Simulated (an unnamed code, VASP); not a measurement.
One calculation of RbSrCl3, two programs

```
CELL_PARAMETERS angstrom
5.69630 0.00000 0.00000
0.00000 5.69630 0.00000
0.00000 0.00000 5.69630
ATOMIC_POSITIONS crystal
Rb 0.50000 0.50000 0.51097
Sr 0.00000 0.00000 0.00000
Cl 0.50000 0.00000 0.00000
Cl 0.00000 0.50000 0.00000
Cl 0.00000 0.00000 0.50000
```

Change from the starting cell: all Rb atoms moved +0.062 Å, as atom 1 along Cartesian [0 0 1].

Alike in both runs: task single point; functional LDA; k mesh 4 × 4 × 4; occupations gaussian, width 0.05 eV; no spin polarisation.

```csv
,VASP,unnamed code
version,VASP 6.6.1,unnamed code
potentials or method,"VASP PAW LDA potentials, release 64 (Rb_sv, Sr_sv, Cl)","scalar-relativistic, plane waves, PAW"
plane-wave cutoff (eV),520,420
valence electrons in the cell,40,40
```

The unnamed code gave:

* gap on the k mesh at the Fermi level (eV): 4.22
* least direct gap on the mesh (eV): 4.44
* pressure (GPa): -2.3
* rms of the force components (eV/Å): 0.011

Task: Which values does VASP return?

Result: gap on the k mesh at the Fermi level (eV): 4.22; least direct gap on the mesh (eV): 4.44; pressure (GPa): -2.2; rms of the force components (eV/Å): 0.011.

LDA's correlation is that of Perdew and Zunger in VASP and of Perdew and Wang (1992) in the unnamed code. Atom by atom the forces differ by 0.000 eV/Å (rms over components).
